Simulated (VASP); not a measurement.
# ZnS (P1) in VASP: single point with PBE

Aim: the single point of ZnS with PBE.

Program: VASP 6.6.1. These are calculated values, not measurements. Logs are shortened: lines on timing, memory, paths and dates and some standing lists are left out, and cuts for length are marked.

## 1. The cell of the first run

The typed cell holds 16 atoms: a = 7.620 Å, b = 7.620 Å, c = 7.620 Å, α = 60.00°, β = 60.00°, γ = 60.00°.

## 2. Single point, PBE

Input file INCAR:

```
SYSTEM = ZnS
  PREC = Accurate
  ENCUT = 520
  EDIFF = 1E-6
  ISMEAR = -1
  SIGMA = 0.02
  LREAL = Auto
  LASPH = .True.
  NELM = 60
  ALGO = Normal
  ISIF = 2
  LWAVE = .False.
  LCHARG = .False.
  GGA = PE
  NBANDS = 86
```

Input file KPOINTS:

```
Automatic mesh
0
Gamma
  2 2 2
  0 0 0
```

Input file POSCAR:

```
ZnS
1.0
    0.0000000000      5.3881911062      5.3881911062
    5.3881911062      0.0000000000      5.3881911062
    5.3881911062      5.3881911062      0.0000000000
Zn S
8 8
Direct
    0.1256887491      0.1443183779      0.1153791667
    0.1304644706      0.1102710517      0.6253823284
    0.1270892191      0.6497547936      0.1224021173
    0.1236710033      0.6383810322      0.6097703172
    0.6090825168      0.1327645931      0.1399859406
    0.6258504818      0.1369019742      0.6387004344
    0.6335198460      0.6297536470      0.1231003108
    0.6425448600      0.5984809069      0.6295185960
   -0.0043488621      0.0236789114     -0.0138377609
    0.0038647479      0.0012469862      0.4875346750
    0.0091517727      0.5111235748      0.0033659719
    0.0057984209      0.4907346358      0.5017470514
    0.5010488579      0.0100729538      0.0048958917
    0.5017210687     -0.0111664562      0.5234296528
    0.5021528462      0.4994474856      0.0063094458
    0.4986786747      0.5053052029      0.4902550685
```

Potentials or basis: VASP PAW PBE potentials, release 64 (Zn, S).

Started as:

```console
cat potpaw_PBE.64/Zn/POTCAR potpaw_PBE.64/S/POTCAR > POTCAR
mpirun -np 1 vasp_std > vasp.out
```

OUTCAR:

```text
SYSTEM = ZnS
   PREC = Accurate
   ENCUT = 520
   EDIFF = 1E-6
   ISMEAR = -1
   LREAL = Auto
   LASPH = .True.
   NELM = 60
   ISIF = 2
   GGA = PE

 ion  position               nearest neighbor table
   1  0.126  0.144  0.115-  11 2.28  10 2.32  13 2.34   9 2.36
   2  0.130  0.110  0.625-   9 2.26  14 2.32  10 2.33  12 2.37
   3  0.127  0.650  0.122-   9 2.33  11 2.34  15 2.34  12 2.37
   4  0.124  0.638  0.610-  10 2.26  12 2.33  16 2.33  11 2.45
   5  0.609  0.133  0.140-  13 2.28  15 2.28  14 2.39   9 2.41
   6  0.626  0.137  0.639-  13 2.28  16 2.30  10 2.36  14 2.41
[... 8 lines left out ...]
  15  0.502  0.499  0.006-   5 2.28   3 2.34   8 2.35   7 2.36
  16  0.499  0.505  0.490-   7 2.29   6 2.30   4 2.33   8 2.35

  LATTYP: Found a face centered cubic cell.
 ALAT       =    10.7763822124

  Lattice vectors:

 A1 = (   0.0000000000,   5.3881911062,   5.3881911062)
 A2 = (   5.3881911062,   0.0000000000,   5.3881911062)
 A3 = (   5.3881911062,   5.3881911062,   0.0000000000)

Analysis of symmetry for initial positions (statically):
=====================================================================
 Subroutine PRICEL returns:
 Original cell was already a primitive cell.

 Routine SETGRP: Setting up the symmetry group for a
 face centered cubic supercell.

 Subroutine GETGRP returns: Found  1 space group operations
 (whereof  1 operations were pure point group operations)
 out of a pool of 48 trial point group operations.

The static configuration has the point symmetry C_1 .

Analysis of symmetry for dynamics (positions and initial velocities):
=====================================================================
 Subroutine PRICEL returns:
 Original cell was already a primitive cell.

 Routine SETGRP: Setting up the symmetry group for a
 face centered cubic supercell.

 Subroutine GETGRP returns: Found  1 space group operations
 (whereof  1 operations were pure point group operations)
 out of a pool of 48 trial point group operations.

The dynamic configuration has the point symmetry C_1 .

 Subroutine INISYM returns: Found  1 space group operations
 (whereof  1 operations are pure point group operations),
 and found     1 'primitive' translations

----------------------------------------------------------------------------------------

                                     Primitive cell

  volume of cell :     312.8664

  direct lattice vectors                    reciprocal lattice vectors
     0.000000000  5.388191106  5.388191106    -0.092795521  0.092795521  0.092795521
     5.388191106  0.000000000  5.388191106     0.092795521 -0.092795521  0.092795521
     5.388191106  5.388191106  0.000000000     0.092795521  0.092795521 -0.092795521

  length of vectors
     7.620052939  7.620052939  7.620052939     0.160726557  0.160726557  0.160726557

  position of ions in fractional coordinates (direct lattice)
     0.125688749  0.144318378  0.115379167
     0.130464471  0.110271052  0.625382328
     0.127089219  0.649754794  0.122402117
     0.123671003  0.638381032  0.609770317
     0.609082517  0.132764593  0.139985941
     0.625850482  0.136901974  0.638700434
[... 8 lines left out ...]
     0.502152846  0.499447486  0.006309446
     0.498678675  0.505305203  0.490255068

  ion indices of the primitive-cell ions
   primitive index   ion index
                 1           1
                 2           2
                 3           3
                 4           4
                 5           5
                 6           6
[... 8 lines left out ...]
                15          15
                16          16

----------------------------------------------------------------------------------------

 KPOINTS: Automatic mesh

Automatic generation of k-mesh.
 Grid dimensions read from file:
 generate k-points for:    2    2    2

 Generating k-lattice:

  Cartesian coordinates                     Fractional coordinates (reciprocal lattice)
    -0.046397760  0.046397760  0.046397760     0.500000000  0.000000000  0.000000000
     0.046397760 -0.046397760  0.046397760     0.000000000  0.500000000  0.000000000
     0.046397760  0.046397760 -0.046397760     0.000000000  0.000000000  0.500000000

  Length of vectors
     0.080363278  0.080363278  0.080363278

  Shift w.r.t. Gamma in fractional coordinates (k-lattice)
     0.000000000  0.000000000  0.000000000

 Subroutine IBZKPT returns following result:
 ===========================================

 Found      8 irreducible k-points:

 Following reciprocal coordinates:
            Coordinates               Weight
  0.000000  0.000000  0.000000      1.000000
  0.500000  0.000000  0.000000      1.000000
  0.000000  0.500000  0.000000      1.000000
  0.000000  0.000000  0.500000      1.000000
  0.500000  0.500000  0.500000      1.000000
  0.500000  0.500000  0.000000      1.000000
  0.000000  0.500000  0.500000      1.000000
  0.500000  0.000000  0.500000      1.000000
   k-points           NKPTS =      8   k-points in BZ     NKDIM =      8   number of bands    NBANDS=     86
   number of dos      NEDOS =    301   number of ions     NIONS =     16
   total plane-waves  NPLWV = 216000
   dimension x,y,z NGX =    60 NGY =   60 NGZ =   60
   dimension x,y,z NGXF=   120 NGYF=  120 NGZF=  120
   ions per type =               8   8
   NGX,Y,Z   is equivalent  to a cutoff of  13.09, 13.09, 13.09 a.u.
   NGXF,Y,Z  is equivalent  to a cutoff of  26.18, 26.18, 26.18 a.u.
 SYSTEM =  ZnS
   PREC   = accura    normal or accurate (medium, high low for compatibility)
   ISTART =      0    job   : 0-new  1-cont  2-samecut
   ICHARG =      2    charge: 1-file 2-atom 10-const
   ISPIN  =      1    spin polarized calculation?
   LNONCOLLINEAR =      F non collinear calculations
   LSORBIT =      F    spin-orbit coupling
   LASPH  =      T    aspherical Exc in radial PAW
   ENCUT  =  520.0 eV  38.22 Ry    6.18 a.u.  14.17 14.17 14.17*2*pi/ulx,y,z
   NELM   =     60;   NELMIN=  2; NELMDL= -5     # of ELM steps
   EDIFF  = 0.1E-05   stopping-criterion for ELM
   LREAL  =      T    real-space projection
   EDIFFG = 0.1E-04   stopping-criterion for IOM
   NSW    =      0    number of steps for IOM
   IBRION =     -1    ionic relax: 0-MD 1-quasi-New 2-CG
   NFREE  =      0    steps in history (QN), initial steepest desc. (CG)
   ISIF   =      2    stress and relaxation
   ISYM   =      2    0-nonsym 1-usesym 2-fastsym
   POTIM  = 0.5000    time-step for ionic-motion
   TEBEG  =    0.0;   TEEND  =   0.0 temperature during run
   PSTRESS=    0.0 pullay stress
   NELECT =     144.0000    total number of electrons
   NUPDOWN=      -1.0000    fix difference up-down
   EMIN   =  10.00;   EMAX   =-10.00  energy-range for DOS
   EFERMI =   0.00;   METHOD = LEGACY
   ISMEAR =    -1;   SIGMA  =   0.02  broadening in eV -4-tet -1-fermi 0-gaus
   EFERMI_NEDOS =   21; number of points for ismear=-14 and -15
   IALGO  =     38    algorithm
   IMIX   =      4    mixing-type and parameters
     AMIX     =   0.40;   BMIX     =  1.00
     AMIX_MAG =   1.60;   BMIX_MAG =  1.00
  volume/ion in A,a.u.               =      19.55       131.96
  Fermi-wavevector in a.u.,A,eV,Ry     =   1.263987  2.388589 21.737533  1.597664
  Thomas-Fermi vector in A             =   2.397316
   LORBIT       =      0    0 simple, 1 ext, 2 COOP (PROOUT), +10 PAW based schemes
   GGA     = PE    functional components
   LHFCALC =     F    Hartree Fock is set to
   AEXX    =    0.0000 exact exchange contribution
   IVDW    =     0    specifies the selected vdW correction
   LEPSILON=     F    determine dielectric tensor
   LRPA    =     F    only Hartree local field effects (RPA)
 non-spin polarized calculation
  energy-cutoff  :      520.00
  volume of cell :      312.87
 maximum number of plane-waves:      8424
 NGX is ok and might be reduce to    60

 number of electron     144.0000016 magnetization

 Free energy of the ion-electron system (eV)
  ---------------------------------------------------
  ext. energy  EPLUGINS =         0.00000000
  ---------------------------------------------------
  free energy    TOTEN  =       -54.04666726 eV

  energy without entropy =      -54.04666726  energy(sigma->0) =      -54.04666726

 E-fermi :   2.6979     XC(G=0):  -9.6664

 val. band max:        2.2211874335   @ k =   0.0000   0.0000   0.0000
 cond. band min:       4.3178413629   @ k =   0.0000   0.0000   0.0000
 fundamental gap:      2.0966539294
 Fermi energy:         2.6978671869

 k-point     1 :       0.0000    0.0000    0.0000
  band No.  band energies     occupation
      1     -11.0108      2.00000
      2     -10.1500      2.00000
      3     -10.1327      2.00000
      4     -10.1081      2.00000
      5      -9.8483      2.00000
      6      -9.7895      2.00000
[... 76 lines left out ...]
     83       6.3233      0.00000
     84       8.5543      0.00000

 k-point     2 :       0.5000    0.0000    0.0000
  band No.  band energies     occupation
      1     -10.6025      2.00000
      2     -10.5849      2.00000
      3     -10.0442      2.00000
      4     -10.0021      2.00000
      5      -9.9438      2.00000
      6      -9.8828      2.00000
[... 511 lines left out ...]
     83       8.2776      0.00000
     84       8.3514      0.00000

 k-point     8 :       0.5000    0.0000    0.5000
  band No.  band energies     occupation
      1     -10.5248      2.00000
      2     -10.3765      2.00000
      3     -10.1745      2.00000
      4     -10.1460      2.00000
      5     -10.1116      2.00000
      6      -9.8568      2.00000
[... 76 lines left out ...]
     83       8.2328      0.00000
     84       8.3475      0.00000
 [bands above 84 left out]

------------------------ aborting loop because EDIFF is reached ----------------------------------------

  FORCE on cell =-STRESS in cart. coord.  units (eV):
  Direction    XX          YY          ZZ          XY          YZ          ZX
  --------------------------------------------------------------------------------------
  -------------------------------------------------------------------------------------
  Total        5.6450351      5.4231092      5.6814812     -0.3697055     -0.5548536     -0.0601547
  in kB       28.9080146     27.7715401     29.0946536     -1.8932482     -2.8413847     -0.3080501
  external PRESSURE =      28.5914028 kB  Pullay stress =       0.0000000 kB

 VOLUME and BASIS-vectors are now :
 -----------------------------------------------------------------------------
  energy-cutoff  :      520.00
  volume of cell :      312.87
      direct lattice vectors                 reciprocal lattice vectors
     0.000000000  5.388191106  5.388191106    -0.092795521  0.092795521  0.092795521
     5.388191106  0.000000000  5.388191106     0.092795521 -0.092795521  0.092795521
     5.388191106  5.388191106  0.000000000     0.092795521  0.092795521 -0.092795521

 POSITION                                       TOTAL-FORCE (eV/Angst)
 -----------------------------------------------------------------------------------
      1.39930      1.29892      1.45485        -0.241803     -0.084720     -0.119603
      3.96384      4.07265      1.29713        -0.218924     -0.139936      0.420953
      4.16053      1.34431      4.18578        -0.004326      0.028517     -0.140275
      6.72528      3.95192      4.10608         0.037381      0.523200     -0.541236
      1.46963      4.03612      3.99721         0.131776      0.722857     -0.021986
      4.17909      6.81364      4.10986        -0.613005     -0.318879     -0.181407
[... 8 lines left out ...]
      2.72511      2.73969      5.39681         0.210216     -0.182945      0.332787
      5.36427      5.32856      5.40966         0.362001      0.390970     -0.008446
 -----------------------------------------------------------------------------------
    total drift:                               -0.002618      0.000267     -0.002555

  FREE ENERGIE OF THE ION-ELECTRON SYSTEM (eV)
  ---------------------------------------------------
  free  energy   TOTEN  =       -54.0466672618 eV

  energy  without entropy=      -54.0466672618  energy(sigma->0) =      -54.04666726
```

Run time: 8.7 min. Hardware: 1 thread of Intel Xeon 8481C, shared host; peak memory 0.54 GiB.

What came out:

| Property | Result |
| --- | --- |
| Free energy | -54.0467 eV |
| Pressure | 2.9 GPa |
| Largest force | 0.932 eV/Å |
| Band gap on the k mesh | 2.10 eV |

Forces on the atoms (eV/Å):
```
Zn  -0.242 -0.085 -0.120
Zn  -0.219 -0.140  0.421
Zn  -0.004  0.029 -0.140
Zn   0.037  0.523 -0.541
Zn   0.132  0.723 -0.022
Zn  -0.613 -0.319 -0.181
Zn  -0.248 -0.163  0.204
Zn   0.596 -0.500  0.047
S    0.486  0.549 -0.574
S    0.515 -0.143  0.062
S   -0.175 -0.679  0.236
S   -0.182  0.016  0.392
S   -0.209  0.049 -0.394
S   -0.447 -0.069  0.287
S    0.210 -0.183  0.333
S    0.362  0.391 -0.008
```

Levels at points of the mesh, in eV from the valence-band top:
| k point | band 69 | band 70 | band 71 | band 72 | band 73 | band 74 | band 75 | band 76 |
| --- | --- | --- | --- | --- | --- | --- | --- | --- |
| (0.00, 0.00, 0.00) | -0.75 | -0.02 | 0.00 | 0.00 | 2.10 | 3.07 | 3.25 | 3.28 |
| (0.50, 0.00, 0.00) | -0.53 | -0.48 | -0.44 | -0.43 | 3.43 | 3.46 | 4.13 | 4.16 |
| (0.00, 0.50, 0.00) | -0.53 | -0.51 | -0.43 | -0.41 | 3.42 | 3.47 | 4.06 | 4.25 |
| (0.00, 0.00, 0.50) | -0.53 | -0.49 | -0.45 | -0.41 | 3.45 | 3.47 | 4.09 | 4.17 |
| (0.50, 0.50, 0.50) | -0.57 | -0.51 | -0.41 | -0.39 | 3.37 | 3.47 | 4.10 | 4.14 |
| (0.50, 0.50, 0.00) | -0.99 | -0.96 | -0.85 | -0.79 | 4.32 | 4.43 | 4.51 | 4.56 |
| (0.00, 0.50, 0.50) | -1.01 | -0.93 | -0.84 | -0.81 | 4.31 | 4.44 | 4.50 | 4.57 |
| (0.50, 0.00, 0.50) | -1.02 | -0.94 | -0.82 | -0.80 | 4.33 | 4.43 | 4.55 | 4.59 |

Caveat: the k points lie up to 0.50 Å⁻¹ apart; the atoms stand as in a frame of molecular dynamics.
